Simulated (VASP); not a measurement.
Wanted: the native input for a VASP 6.6.1 run.

| Quantity | Value |
| --- | --- |
| Task | single point |
| Functional | revPBE |
| Potentials or basis | VASP PAW PBE potentials, release 64 (Fe) |
| Cutoff | 520 eV |
| k mesh | 13 × 13 × 13 |
| Occupations | fermi-dirac, width 0.1 eV |
| Spin | no spin polarisation |
| Dipole correction | no |
| Further INCAR settings | ALGO = Normal; EDIFF = 1e-07; NBANDS = 10 |

The structure of Fe lies in POSCAR:

```
Fe
1.0
    2.2827131053      0.0000000000      0.0000000000
    0.0000000000      2.2827131053      0.0000000000
    0.0000000000      0.0000000000      2.2827131053
Fe
1
Direct
    0.0000000000      0.0000000000      0.0000000000
```

The input as run:

INCAR

```
SYSTEM = Fe
ALGO     = Normal         ! electronic algorithm
EDIFF    = 1E-7           ! SCF threshold, eV
ENCUT    = 520            ! plane-wave cutoff, eV
GGA      = RE             ! functional
ISIF     = 2              ! what is computed and relaxed
ISMEAR   = -1             ! smearing method
LASPH    = .True.         ! aspherical terms in the spheres
LCHARG   = .True.         ! write CHGCAR
LELF     = .True.         ! ELF
LREAL    = .False.        ! projectors in reciprocal space
LVHAR    = .True.       
LWAVE    = .False.        ! write WAVECAR
NBANDS   = 10             ! bands
NELM     = 100            ! most SCF steps
PREC     = Accurate       ! precision mode
SIGMA    = 0.1            ! smearing width, eV
```

KPOINTS

```
k-points
0
Gamma
  13 13 13
  0 0 0
```

Potentials or basis: VASP PAW PBE potentials, release 64 (Fe).

The run is started by

```bash
$ cat potpaw_PBE.64/Fe/POTCAR > POTCAR
$ mpirun -np 1 vasp_std > vasp.out
```

Results of the run:

* Pressure: -0.8 GPa
* Band gap on the k mesh: zero (band 4 reaches 7.62 eV, above the bottom of band 5 at 5.11 eV)

Caveat: the PAW data sets were made with another functional, which shifts forces and pressure a little; the run has no spin polarisation.

Wall time 5.9 s on 1 thread of Intel(R) Xeon(R) Platinum 8488C (Sapphire Rapids) (shared host), peak memory 0.12 GiB.
